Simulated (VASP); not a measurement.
# CaB6 (Pm-3m) in VASP: notebook

The runs below take CaB6 through relaxation of cell and atoms, with PBE.

Everything below comes from runs of VASP 6.6.1. Logs are shortened: lines on timing, memory, paths and dates and some standing lists are left out, and cuts for length are marked.

### Step 1. The cell of the first run

It takes space group Pm-3m (No. 221, cubic). The conventional cell has a = 4.145 Å, b = 4.145 Å, c = 4.145 Å, α = 90.00°, β = 90.00°, γ = 90.00°. Within 4.2 Å of Ca (site symmetry m-3m) lie 24 B at 3.05 Å and 6 Ca at 4.14 Å. B (site symmetry 4mm) has 5 B at 1.72 Å within 2.3 Å.

### Step 2. Relaxation of cell and atoms, PBE

The input, INCAR:

```
SYSTEM = CaB6
ALGO = Normal
EDIFF = 1E-6
EDIFFG = -0.05
ENCUT = 600
GGA = PE
IBRION = 2
ISIF = 3
ISMEAR = 0
LASPH = .True.
LCHARG = .False.
LREAL = .False.
LWAVE = .False.
NELM = 80
NSW = 100
PREC = Accurate
SIGMA = 0.1
```

The input, KPOINTS:

```
k-points
0
Gamma
  6 6 6
  0 0 0
```

The input, POSCAR:

```
CaB6
1.0
    4.1450000000      0.0000000000      0.0000000000
    0.0000000000      4.1450000000      0.0000000000
    0.0000000000      0.0000000000      4.1450000000
Ca B
1 6
Direct
    0.5000000000      0.5000000000      0.5000000000
    0.0000000000      0.0000000000      0.2930000000
    0.0000000000      0.0000000000      0.7070000000
    0.2930000000      0.0000000000      0.0000000000
    0.7070000000      0.0000000000      0.0000000000
    0.0000000000      0.2930000000      0.0000000000
    0.0000000000      0.7070000000      0.0000000000
```

Potentials or basis: VASP PAW PBE potentials, release 64 (Ca_sv, B).

Started as:

```sh
cat potpaw_PBE.64/Ca_sv/POTCAR potpaw_PBE.64/B/POTCAR > POTCAR
mpirun -np 1 vasp_std > vasp.out
```

OUTCAR:

```text
SYSTEM = CaB6
   EDIFF = 1E-6
   EDIFFG = -0.05
   ENCUT = 600
   GGA = PE
   IBRION = 2
   ISIF = 3
   ISMEAR = 0
   LASPH = .True.
   LREAL = .False.
   NELM = 80
   NSW = 100
   PREC = Accurate

 ion  position               nearest neighbor table
   1  0.500  0.500  0.500-
   2  0.000  0.000  0.293-   3 1.72   4 1.72   5 1.72   6 1.72   7 1.72
   3  0.000  0.000  0.707-   2 1.72   4 1.72   5 1.72   6 1.72   7 1.72
   4  0.293  0.000  0.000-   5 1.72   3 1.72   2 1.72   6 1.72   7 1.72
   5  0.707  0.000  0.000-   4 1.72   3 1.72   2 1.72   6 1.72   7 1.72
   6  0.000  0.293  0.000-   7 1.72   3 1.72   4 1.72   5 1.72   2 1.72
   7  0.000  0.707  0.000-   6 1.72   3 1.72   4 1.72   5 1.72   2 1.72

  LATTYP: Found a simple cubic cell.
 ALAT       =     4.1450000000

  Lattice vectors:

 A1 = (   4.1450000000,   0.0000000000,   0.0000000000)
 A2 = (   0.0000000000,   4.1450000000,   0.0000000000)
 A3 = (   0.0000000000,   0.0000000000,   4.1450000000)

Analysis of symmetry for initial positions (statically):
=====================================================================
 Subroutine PRICEL returns:
 Original cell was already a primitive cell.

 Routine SETGRP: Setting up the symmetry group for a
 simple cubic supercell.

 Subroutine GETGRP returns: Found 48 space group operations
 (whereof 48 operations were pure point group operations)
 out of a pool of 48 trial point group operations.

The static configuration has the point symmetry O_h .

Analysis of symmetry for dynamics (positions and initial velocities):
=====================================================================
 Subroutine PRICEL returns:
 Original cell was already a primitive cell.

 Routine SETGRP: Setting up the symmetry group for a
 simple cubic supercell.

 Subroutine GETGRP returns: Found 48 space group operations
 (whereof 48 operations were pure point group operations)
 out of a pool of 48 trial point group operations.

The dynamic configuration has the point symmetry O_h .

 Subroutine INISYM returns: Found 48 space group operations
 (whereof 48 operations are pure point group operations),
 and found     1 'primitive' translations

----------------------------------------------------------------------------------------

                                     Primitive cell

  volume of cell :      71.2153

  direct lattice vectors                    reciprocal lattice vectors
     4.145000000  0.000000000  0.000000000     0.241254524  0.000000000  0.000000000
     0.000000000  4.145000000  0.000000000     0.000000000  0.241254524  0.000000000
     0.000000000  0.000000000  4.145000000     0.000000000  0.000000000  0.241254524

  length of vectors
     4.145000000  4.145000000  4.145000000     0.241254524  0.241254524  0.241254524

  position of ions in fractional coordinates (direct lattice)
     0.500000000  0.500000000  0.500000000
     0.000000000  0.000000000  0.293000000
     0.000000000  0.000000000  0.707000000
     0.293000000  0.000000000  0.000000000
     0.707000000  0.000000000  0.000000000
     0.000000000  0.293000000  0.000000000
     0.000000000  0.707000000  0.000000000

  ion indices of the primitive-cell ions
   primitive index   ion index
                 1           1
                 2           2
                 3           3
                 4           4
                 5           5
                 6           6
                 7           7

----------------------------------------------------------------------------------------

 KPOINTS: k-points

Automatic generation of k-mesh.
 Grid dimensions read from file:
 generate k-points for:    6    6    6

 Generating k-lattice:

  Cartesian coordinates                     Fractional coordinates (reciprocal lattice)
     0.040209087  0.000000000  0.000000000     0.166666667  0.000000000  0.000000000
     0.000000000  0.040209087  0.000000000     0.000000000  0.166666667  0.000000000
     0.000000000  0.000000000  0.040209087     0.000000000  0.000000000  0.166666667

  Length of vectors
     0.040209087  0.040209087  0.040209087

  Shift w.r.t. Gamma in fractional coordinates (k-lattice)
     0.000000000  0.000000000  0.000000000

 Subroutine IBZKPT returns following result:
 ===========================================

 Found     20 irreducible k-points:

 Following reciprocal coordinates:
            Coordinates               Weight
  0.000000  0.000000  0.000000      1.000000
  0.166667  0.000000  0.000000      6.000000
  0.333333  0.000000  0.000000      6.000000
  0.500000  0.000000  0.000000      3.000000
  0.166667  0.166667  0.000000     12.000000
  0.333333  0.166667  0.000000     24.000000
[... 12 lines left out ...]
  0.500000  0.500000  0.333333      6.000000
  0.500000  0.500000  0.500000      1.000000
   k-points           NKPTS =     20   k-points in BZ     NKDIM =     20   number of bands    NBANDS=     18
   number of dos      NEDOS =    301   number of ions     NIONS =      7
   total plane-waves  NPLWV =  46656
   dimension x,y,z NGX =    36 NGY =   36 NGZ =   36
   dimension x,y,z NGXF=    72 NGYF=   72 NGZF=   72
   ions per type =               1   6
   NGX,Y,Z   is equivalent  to a cutoff of  14.44, 14.44, 14.44 a.u.
   NGXF,Y,Z  is equivalent  to a cutoff of  28.88, 28.88, 28.88 a.u.
 SYSTEM =  CaB6
   PREC   = accura    normal or accurate (medium, high low for compatibility)
   ISTART =      0    job   : 0-new  1-cont  2-samecut
   ICHARG =      2    charge: 1-file 2-atom 10-const
   ISPIN  =      1    spin polarized calculation?
   LNONCOLLINEAR =      F non collinear calculations
   LSORBIT =      F    spin-orbit coupling
   LASPH  =      T    aspherical Exc in radial PAW
   ENCUT  =  600.0 eV  44.10 Ry    6.64 a.u.   8.28  8.28  8.28*2*pi/ulx,y,z
   NELM   =     80;   NELMIN=  2; NELMDL= -5     # of ELM steps
   EDIFF  = 0.1E-05   stopping-criterion for ELM
   LREAL  =      F    real-space projection
   EDIFFG = -.5E-01   stopping-criterion for IOM
   NSW    =    100    number of steps for IOM
   IBRION =      2    ionic relax: 0-MD 1-quasi-New 2-CG
   NFREE  =      1    steps in history (QN), initial steepest desc. (CG)
   ISIF   =      3    stress and relaxation
   ISYM   =      2    0-nonsym 1-usesym 2-fastsym
   POTIM  = 0.5000    time-step for ionic-motion
   TEBEG  =    0.0;   TEEND  =   0.0 temperature during run
   PSTRESS=    0.0 pullay stress
   NELECT =      28.0000    total number of electrons
   NUPDOWN=      -1.0000    fix difference up-down
   EMIN   =  10.00;   EMAX   =-10.00  energy-range for DOS
   EFERMI =   0.00;   METHOD = LEGACY
   ISMEAR =     0;   SIGMA  =   0.10  broadening in eV -4-tet -1-fermi 0-gaus
   EFERMI_NEDOS =   21; number of points for ismear=-14 and -15
   IALGO  =     38    algorithm
   IMIX   =      4    mixing-type and parameters
     AMIX     =   0.40;   BMIX     =  1.00
     AMIX_MAG =   1.60;   BMIX_MAG =  1.00
  volume/ion in A,a.u.               =      10.17        68.65
  Fermi-wavevector in a.u.,A,eV,Ry     =   1.199323  2.266393 19.570302  1.438377
  Thomas-Fermi vector in A             =   2.335189
   LORBIT       =      0    0 simple, 1 ext, 2 COOP (PROOUT), +10 PAW based schemes
   GGA     = PE    functional components
   LHFCALC =     F    Hartree Fock is set to
   AEXX    =    0.0000 exact exchange contribution
   IVDW    =     0    specifies the selected vdW correction
   LEPSILON=     F    determine dielectric tensor
   LRPA    =     F    only Hartree local field effects (RPA)
 conjugate gradient relaxation of ions
 non-spin polarized calculation
 Gauss-broadening in eV      SIGMA  =   0.10
  energy-cutoff  :      600.00
  volume of cell :       71.22
 maximum number of plane-waves:      2408
 NGX is ok and might be reduce to    36

--------------------------------------- Ionic step        1  -------------------------------------------

 number of electron      28.0000003 magnetization

 Free energy of the ion-electron system (eV)
  ---------------------------------------------------
  ext. energy  EPLUGINS =         0.00000000
  ---------------------------------------------------
  free energy    TOTEN  =       -44.92646971 eV

  energy without entropy =      -44.92584920  energy(sigma->0) =      -44.92615945

------------------------ aborting loop because EDIFF is reached ----------------------------------------

  FORCE on cell =-STRESS in cart. coord.  units (eV):
  Direction    XX          YY          ZZ          XY          YZ          ZX
  --------------------------------------------------------------------------------------
  -------------------------------------------------------------------------------------
  Total        1.0428130      1.0428130      1.0428130     -0.0000000     -0.0000000      0.0000000
  in kB       23.4608315     23.4608315     23.4608315     -0.0000000     -0.0000000      0.0000000
  external PRESSURE =      23.4608315 kB  Pullay stress =       0.0000000 kB

 VOLUME and BASIS-vectors are now :
 -----------------------------------------------------------------------------
  energy-cutoff  :      600.00
  volume of cell :       71.22
      direct lattice vectors                 reciprocal lattice vectors
     4.145000000  0.000000000  0.000000000     0.241254524  0.000000000  0.000000000
     0.000000000  4.145000000  0.000000000     0.000000000  0.241254524  0.000000000
     0.000000000  0.000000000  4.145000000     0.000000000  0.000000000  0.241254524
[... 42 lines left out ...]
 POSITION                                       TOTAL-FORCE (eV/Angst)
 -----------------------------------------------------------------------------------
      2.08739      2.08739      2.08739         0.000000     -0.000000      0.000000
      4.17479      4.17479      1.29121         0.000000      0.000000     -2.871992
      4.17479     -0.00000      2.88358         0.000000     -0.000000      2.871992
      1.29121     -0.00000      0.00000        -2.871992      0.000000      0.000000
      2.88358     -0.00000      4.17479         2.871992     -0.000000      0.000000
      4.17479      1.29121      0.00000         0.000000     -2.871992      0.000000
      4.17479      2.88358      4.17479         0.000000      2.871992      0.000000
 -----------------------------------------------------------------------------------
    total drift:                                0.000000      0.000000      0.000000

  FREE ENERGIE OF THE ION-ELECTRON SYSTEM (eV)
  ---------------------------------------------------
  free  energy   TOTEN  =       -44.6066882533 eV

  energy  without entropy=      -44.6056904330  energy(sigma->0) =      -44.60618934

--------------------------------------- Ionic step        3  -------------------------------------------

 number of electron      28.0000003 magnetization

 Free energy of the ion-electron system (eV)
  ---------------------------------------------------
  ext. energy  EPLUGINS =         0.00000000
  ---------------------------------------------------
  free energy    TOTEN  =       -45.02025631 eV

  energy without entropy =      -45.01843548  energy(sigma->0) =      -45.01934589

 E-fermi :   4.6489     XC(G=0): -10.5459

 val. band max:        4.5702432717   @ k =   0.3333   0.0000   0.0000
 cond. band min:       4.6791100645   @ k =   0.5000   0.0000   0.0000
 fundamental gap:      0.1088667928
 Fermi energy:         4.6489408843

 k-point     1 :       0.0000    0.0000    0.0000
  band No.  band energies     occupation
      1     -36.5645      2.00000
      2     -17.5477      2.00000
      3     -17.5477      2.00000
      4     -17.5477      2.00000
      5      -9.7879      2.00000
      6      -2.2249      2.00000
[... 10 lines left out ...]
     17       7.4322      0.00000
     18       7.9717      0.00000
[... 419 lines left out ...]
 POSITION                                       TOTAL-FORCE (eV/Angst)
 -----------------------------------------------------------------------------------
      2.07726      2.07726      2.07726        -0.000000     -0.000000     -0.000000
     -0.00000     -0.00000      1.23922        -0.000000     -0.000000      0.002160
     -0.00000     -0.00000      2.91530         0.000000     -0.000000     -0.002160
      1.23922      4.15452      0.00000         0.002160     -0.000000     -0.000000
      2.91530     -0.00000      0.00000        -0.002160     -0.000000     -0.000000
     -0.00000      1.23922      0.00000        -0.000000      0.002160     -0.000000
     -0.00000      2.91530      0.00000         0.000000     -0.002160     -0.000000
 -----------------------------------------------------------------------------------
    total drift:                                0.000000      0.000000      0.000000

  FREE ENERGIE OF THE ION-ELECTRON SYSTEM (eV)
  ---------------------------------------------------
  free  energy   TOTEN  =       -45.0202563103 eV

  energy  without entropy=      -45.0184354752  energy(sigma->0) =      -45.01934589

 reached required accuracy - stopping structural energy minimisation
```

Run time: 39 s. Hardware: 1 thread of Intel Xeon 6975P-C (Granite Rapids), shared host; peak memory 0.22 GiB.

Results:

```yaml
Free_energy: -45.0203 eV
Relaxed_volume: 10.24 Å³/atom
Relaxed_cell: a = 4.155 Å, b = 4.155 Å, c = 4.155 Å, α = 90.00°, β = 90.00°, γ = 90.00°
Space_group_after_relaxing_to_0.1_Å: Pm-3m (No. 221)
Energy_gained_by_relaxing: 13.4 meV/atom
Ionic_steps: 3
Pressure_after_relaxing: -0.7 GPa
Band_gap_on_the_k_mesh: 0.11 eV (least direct gap 0.14 eV)
```

Forces in eV/Å, atoms in the order of the input:
```
Ca   0.000  0.000  0.000
B    0.000  0.000  0.002
B    0.000  0.000 -0.002
B    0.002  0.000  0.000
B   -0.002  0.000  0.000
B    0.000  0.002  0.000
B    0.000 -0.002  0.000
```

The path:
```csv
step,energy change (eV),largest force (eV/Å),pressure (GPa),volume (Å³)
1,0.0000,1.3994,2.35,71.22
2,0.3198,2.8720,-4.10,72.76
3,-0.0938,0.0022,-0.70,71.71
```

Final structure:
```
CELL_PARAMETERS angstrom
4.15452 0.00000 0.00000
0.00000 4.15452 0.00000
0.00000 0.00000 4.15452
ATOMIC_POSITIONS crystal
Ca 0.50000 0.50000 0.50000
B 0.00000 0.00000 0.29828
B 0.00000 0.00000 0.70172
B 0.29828 0.00000 0.00000
B 0.70172 0.00000 0.00000
B 0.00000 0.29828 0.00000
B 0.00000 0.70172 0.00000
```

### Step 3. Relaxation of cell and atoms, PBE

This run uses another cell than the first one, of 10.20 Å³/atom.

The input, INCAR:

```
PREC = Accurate ; ENCUT = 600
EDIFF = 1E-6 ; ISMEAR = 0
SIGMA = 0.01 ; LREAL = F
LASPH = T ; NELM = 60
ALGO = Normal ; ISIF = 3
LWAVE = F ; LCHARG = F
GGA = PE ; IBRION = 2
NSW = 100 ; EDIFFG = -0.002
```

The input, KPOINTS:

```
regular mesh
0
Gamma
  8 8 8
```

The input, POSCAR:

```
CaB6
1.0
    4.1479656155      0.0000000000      0.0000000000
    0.0000000000      4.1479656155      0.0000000000
    0.0000000000      0.0000000000      4.1479656155
Ca B
1 6
Direct
    0.5000000000      0.5000000000      0.5000000000
    0.0000000000      0.0000000000      0.2982961721
    0.0000000000      0.0000000000      0.7017038279
    0.2982961721      0.0000000000      0.0000000000
    0.7017038279      0.0000000000      0.0000000000
    0.0000000000      0.2982961721      0.0000000000
    0.0000000000      0.7017038279      0.0000000000
```

Potentials or basis: VASP PAW PBE potentials, release 64 (Ca_sv, B).

Started as:

```sh
cat potpaw_PBE.64/Ca_sv/POTCAR potpaw_PBE.64/B/POTCAR > POTCAR
mpirun -np 1 vasp_std > vasp.out
```

It took 69 s on 1 thread of Intel Xeon 6975P-C (Granite Rapids), shared host; peak memory 0.24 GiB.

It converged, with:

* Free energy: -45.0218 eV
* Relaxed volume: 10.20 Å³/atom
* Relaxed cell: a = 4.149 Å, b = 4.149 Å, c = 4.149 Å, α = 90.00°, β = 90.00°, γ = 90.00°
* Space group after relaxing (to 0.1 Å): Pm-3m (No. 221)
* Energy gained by relaxing: 0.0 meV/atom
* Ionic steps: 6
* Pressure after relaxing: 0.0 GPa
* Band gap on the k mesh: 0.07 eV (least direct gap 0.15 eV)

Final structure:
```yaml
crystal:
  lattice:
    - [4.14865, 0.00000, 0.00000]
    - [0.00000, 4.14865, 0.00000]
    - [0.00000, 0.00000, 4.14865]
  atoms:
    - { symbol: Ca, position: [0.50000, 0.50000, 0.50000] }
    - { symbol: B, position: [0.00000, 0.00000, 0.29826] }
    - { symbol: B, position: [0.00000, 0.00000, 0.70174] }
    - { symbol: B, position: [0.29826, 0.00000, 0.00000] }
    - { symbol: B, position: [0.70174, 0.00000, 0.00000] }
    - { symbol: B, position: [0.00000, 0.29826, 0.00000] }
    - { symbol: B, position: [0.00000, 0.70174, 0.00000] }
```

Levels at points of the mesh, in eV from the valence-band top:
| k point | band 11 | band 12 | band 13 | band 14 | band 15 | band 16 | band 17 | band 18 |
| --- | --- | --- | --- | --- | --- | --- | --- | --- |
| (0.00, 0.00, 0.00) | -5.30 | -0.32 | -0.32 | -0.32 | 2.82 | 2.82 | 2.82 | 3.36 |
| (0.50, 0.00, 0.00) | -2.38 | -2.38 | -1.78 | -0.08 | 0.07 | 3.19 | 3.19 | 3.84 |
| (0.50, 0.50, 0.00) | -2.69 | -2.69 | -1.47 | -1.47 | 3.07 | 3.07 | 4.04 | 4.34 |
| (0.50, 0.50, 0.50) | -4.35 | -1.08 | -1.08 | -1.08 | 4.24 | 4.72 | 4.72 | 4.81 |

A k mesh can miss the band edges.
